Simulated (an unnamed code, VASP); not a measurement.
## One calculation of Cd16SeS15, two programs

Contents of INCAR:

```
  PREC = Accurate
  ENCUT = 520
  EDIFF = 1E-8
  ISMEAR = -1
  SIGMA = 0.01
  LREAL = Auto
  LASPH = T
  NELM = 80
  ALGO = Normal
  ISIF = 2
  LWAVE = F
  LCHARG = F
  GGA = PE
  LEFG = T
  NBANDS = 166
  LUSENCCL = F
```

KPOINTS

```
Automatic mesh
0
Gamma
  3 3 2
```

File POSCAR:

```
Cd16SeS15
1.0
    8.3000000000      0.0000000000      0.0000000000
   -4.1500000000      7.1880108514      0.0000000000
    0.0000000000      0.0000000000     13.4740000000
Cd Se S
16 1 15
Direct
    0.1666666666      0.3333333334      0.0000000000
    0.1666666666      0.3333333334      0.5000000000
    0.1666666666      0.8333333334      0.0000000000
    0.1666666666      0.8333333334      0.5000000000
    0.6666666666      0.3333333334      0.0000000000
    0.6666666666      0.3333333334      0.5000000000
    0.6666666666      0.8333333334      0.0000000000
    0.6666666666      0.8333333334      0.5000000000
    0.3333333334      0.1666666666      0.2500000000
    0.3333333334      0.1666666666      0.7500000000
    0.3333333334      0.6666666666      0.2500000000
    0.3333333334      0.6666666666      0.7500000000
    0.8333333334      0.1666666666      0.2500000000
    0.8333333334      0.1666666666      0.7500000000
    0.8333333334      0.6666666666      0.2500000000
    0.8333333334      0.6666666666      0.7500000000
    0.1666666666      0.3333333334      0.1875000000
    0.1666666666      0.3333333334      0.6875000000
    0.1666666666      0.8333333334      0.1875000000
    0.1666666666      0.8333333334      0.6875000000
    0.6666666666      0.3333333334      0.1875000000
    0.6666666666      0.3333333334      0.6875000000
    0.6666666666      0.8333333334      0.1875000000
    0.6666666666      0.8333333334      0.6875000000
    0.3333333334      0.1666666666      0.4375000000
    0.3333333334      0.1666666666      0.9375000000
    0.3333333334      0.6666666666      0.4375000000
    0.3333333334      0.6666666666      0.9375000000
    0.8333333334      0.1666666666      0.4375000000
    0.8333333334      0.1666666666      0.9375000000
    0.8333333334      0.6666666666      0.4375000000
    0.8333333334      0.6666666666      0.9375000000
```

Input for the unnamed code:

```yaml
crystal:
  lattice:
    - [8.3, 0.0, 0.0]
    - [-4.15, 7.1880108514, 0.0]
    - [0.0, 0.0, 13.474]
  atoms:
    - { symbol: Cd, position: [0.1666666666, 0.3333333334, 0.0] }
    - { symbol: Cd, position: [0.1666666666, 0.3333333334, 0.5] }
    - { symbol: Cd, position: [0.1666666666, 0.8333333334, 0.0] }
    - { symbol: Cd, position: [0.1666666666, 0.8333333334, 0.5] }
    - { symbol: Cd, position: [0.6666666666, 0.3333333334, 0.0] }
    - { symbol: Cd, position: [0.6666666666, 0.3333333334, 0.5] }
    - { symbol: Cd, position: [0.6666666666, 0.8333333334, 0.0] }
    - { symbol: Cd, position: [0.6666666666, 0.8333333334, 0.5] }
    - { symbol: Cd, position: [0.3333333334, 0.1666666666, 0.25] }
    - { symbol: Cd, position: [0.3333333334, 0.1666666666, 0.75] }
    - { symbol: Cd, position: [0.3333333334, 0.6666666666, 0.25] }
    - { symbol: Cd, position: [0.3333333334, 0.6666666666, 0.75] }
    - { symbol: Cd, position: [0.8333333334, 0.1666666666, 0.25] }
    - { symbol: Cd, position: [0.8333333334, 0.1666666666, 0.75] }
    - { symbol: Cd, position: [0.8333333334, 0.6666666666, 0.25] }
    - { symbol: Cd, position: [0.8333333334, 0.6666666666, 0.75] }
    - { symbol: Se, position: [0.1666666666, 0.3333333334, 0.1875] }
    - { symbol: S, position: [0.1666666666, 0.3333333334, 0.6875] }
    - { symbol: S, position: [0.1666666666, 0.8333333334, 0.1875] }
    - { symbol: S, position: [0.1666666666, 0.8333333334, 0.6875] }
    - { symbol: S, position: [0.6666666666, 0.3333333334, 0.1875] }
    - { symbol: S, position: [0.6666666666, 0.3333333334, 0.6875] }
    - { symbol: S, position: [0.6666666666, 0.8333333334, 0.1875] }
    - { symbol: S, position: [0.6666666666, 0.8333333334, 0.6875] }
    - { symbol: S, position: [0.3333333334, 0.1666666666, 0.4375] }
    - { symbol: S, position: [0.3333333334, 0.1666666666, 0.9375] }
    - { symbol: S, position: [0.3333333334, 0.6666666666, 0.4375] }
    - { symbol: S, position: [0.3333333334, 0.6666666666, 0.9375] }
    - { symbol: S, position: [0.8333333334, 0.1666666666, 0.4375] }
    - { symbol: S, position: [0.8333333334, 0.1666666666, 0.9375] }
    - { symbol: S, position: [0.8333333334, 0.6666666666, 0.4375] }
    - { symbol: S, position: [0.8333333334, 0.6666666666, 0.9375] }
kpoints:
  mp_grid: { grid: [3, 3, 2] }
scf:
  occupations: { method: fermi_dirac, width: 0.01 }
hamiltonian:
  xc: pbe
  pseudopotentials: { kind: paw }
output:
  forces: true
  stress: true
  populations: true
  efg: { quadrupole_moments_barn: { S: -0.0694 }, contact_densities: true }
```

Alike in both runs: task electric field gradients; functional PBE; k mesh 3 × 3 × 2; occupations fermi-dirac, width 0.01 eV; no spin polarisation.

```csv
,VASP,unnamed code
version,VASP 6.6.1,unnamed code
potentials or method,"VASP PAW PBE potentials, release 64 (Cd, Se, S)","plane-wave PAW, scalar-relativistic"
plane-wave cutoff (eV),520,420
valence electrons in the cell,288,426
```

|  | VASP | unnamed code | unnamed code less VASP |
| --- | --- | --- | --- |
| gap on the k mesh at the Fermi level (eV) | 1.18 | 1.18 | -0.003 |
| pressure (GPa) | 3.0 | 2.6 | -0.36 |
| traceless stress, the component that is largest in VASP (GPa) | 0.45 | 0.44 | -0.017 |
| rms of the force components (eV/Å) | 0.141 | 0.138 | -0.0030 |
| size of Vzz on the site where it differs most (V/Å²) | 25.2 | 17.5 | -7.69 |

Atom by atom the forces differ by 0.003 eV/Å (rms over components). VASP's potentials hold 288 valence electrons a cell and the unnamed code's 426, so a difference there can come from the potentials and not from the codes.

Cost of the runs:

|  | unnamed code | VASP |
| --- | --- | --- |
| wall time | 50 s | not given |
| run on | 4 threads | 1 MPI rank |
| processor | Arm Neoverse V2 | AMD EPYC 7R13 (Zen 3) |
| GPUs | none | 1 NVIDIA H100 GPU |
| launch command | `dft run input.yaml --threads 4 --pin off --max-ram 8192MiB --backend cpu --events-out ev --progress --plain --runs-dir out` | `mpirun -np 1 vasp_std > vasp.out` |

Each time is that of a single run on a shared host, so it is rough. A run may also have computed things that aren't shown. The unnamed code was a development build. These times show the scale of the cost.
